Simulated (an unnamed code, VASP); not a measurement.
**Two plane-wave programs on TlS2**

```
Tl S
1.0
     3.62921    0.00000    0.00000
     0.00000    3.62921    0.00000
     0.00000    0.00000    5.51498
Tl S
1 2
Direct
  0.50000 0.50000 0.50000
  0.00000 0.50000 0.00000
  0.50000 0.00000 0.00000
```

Alike in both runs: functional PBE; k mesh 6 × 6 × 4; occupations gaussian, width 0.1 eV; no spin polarisation.

The unnamed code relaxed the structure, and its values are those at the end. VASP's run is a single point on that final structure, the one shown.

|  | VASP | unnamed code |
| --- | --- | --- |
| version | VASP 6.6.1 | unnamed code |
| potentials or method | VASP PAW PBE potentials, release 64 (Tl_d, S) | scalar-relativistic, plane waves, PAW |
| plane-wave cutoff (eV) | 520 | 420 |
| valence electrons in the cell | 25 | 25 |

|  | VASP | unnamed code | unnamed code less VASP |
| --- | --- | --- | --- |
| gap on the k mesh at the Fermi level (eV) | none | none | - |
| pressure (GPa) | -0.1 | -0.1 | +0.08 |

A gap of «none» marks a metal or a gap that the smearing closes. With one functional, cell and mesh, what is left measures potentials, basis and numerics.

Spin-orbit coupling is off throughout.

Time and hardware:

- unnamed code: 40 s of wall time on 1 thread of an Arm Neoverse N1, started by `dft run input.yaml --threads 1 --pin off --max-ram 2560MiB --backend cpu --events-out ev --progress --plain --runs-dir out`.

Each time is that of a single run on a shared host, so it is rough. The unnamed code's time covers its whole relaxation, of 12 steps. The unnamed code was a development build.
